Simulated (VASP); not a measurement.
Set up this calculation in VASP 6.6.1, as the native input.

- Task: single point
- Functional: r2SCAN
- Potentials or basis: VASP PAW PBE potentials, release 64 (Pt)
- Cutoff: 550 eV
- k mesh: 22 × 22 × 22
- Occupations: fermi-dirac, width 0.05 eV
- Spin: collinear spin
- Starting moments: [1.0] μB
- Dipole correction: no
- Further INCAR settings: ALGO = Normal; EDIFF = 1e-06; NBANDS = 15

Pt:

```xyz
1
Lattice="0.0000 1.9957 1.9957 1.9957 0.0000 1.9957 1.9957 1.9957 0.0000" Properties=species:S:1:pos:R:3 pbc="T T T"
Pt    0.0000    0.0000    0.0000
```

These files were run (other wordings do the same):

POSCAR

```
Pt
1.0
    0.0000000000      1.9956794655      1.9956794655
    1.9956794655      0.0000000000      1.9956794655
    1.9956794655      1.9956794655      0.0000000000
Pt
1
Direct
    0.0000000000      0.0000000000      0.0000000000
```

INCAR.step1

```
SYSTEM = Pt
PREC = Accurate ; ENCUT = 550
ISMEAR = -1 ; SIGMA = 0.05
LREAL = .False. ; LASPH = .True.
NELM = 200 ; ISPIN = 2
MAGMOM = 1 ; LMAXMIX = 4
NBANDS = 15 ; GGA = PE
ALGO = Normal ; EDIFF = 1E-5
LWAVE = .True. ; LCHARG = .False.
GGA_COMPAT = .False.
```

INCAR.step2

```
SYSTEM = Pt
PREC = Accurate ; ENCUT = 550
EDIFF = 1E-6 ; ISMEAR = -1
SIGMA = 0.05 ; LREAL = .False.
LASPH = .True. ; NELM = 200
ALGO = Normal ; ISIF = 2
LWAVE = .False. ; LCHARG = .True.
ISPIN = 2 ; MAGMOM = 1
LORBIT = 11 ; LMAXMIX = 4
METAGGA = R2SCAN ; LMIXTAU = .True.
LELF = .True. ; LVHAR = .True.
NBANDS = 15 ; ISTART = 1
GGA_COMPAT = .False.
```

KPOINTS

```
Automatic mesh
0
Gamma
  22 22 22
  0 0 0
```

Potentials or basis: VASP PAW PBE potentials, release 64 (Pt).

Launch:

```sh
$ cat potpaw_PBE.64/Pt/POTCAR > POTCAR
$ cp INCAR.step1 INCAR
$ mpirun -np 1 vasp_std > vasp.out
$ cp INCAR.step2 INCAR
$ mpirun -np 1 vasp_std > vasp.out
```

Results of the run:

| Quantity | Value |
| --- | --- |
| Pressure | -8.9 GPa |
| Band gap on the k mesh | zero (filled and empty bands overlap) |
| Net moment | 0.00 μB per cell |
| Valence electrons inside the program's atomic spheres | Pt 9.17 |

Caveat: the cell stands under tension; the PAW data sets were made with another functional, which shifts forces and pressure a little; spin-orbit coupling is left out, which moves the levels of the heavy elements.

It took 19 min on 1 thread of Oxide Virtual Turin-like Processor (shared host), peak memory 0.22 GiB.
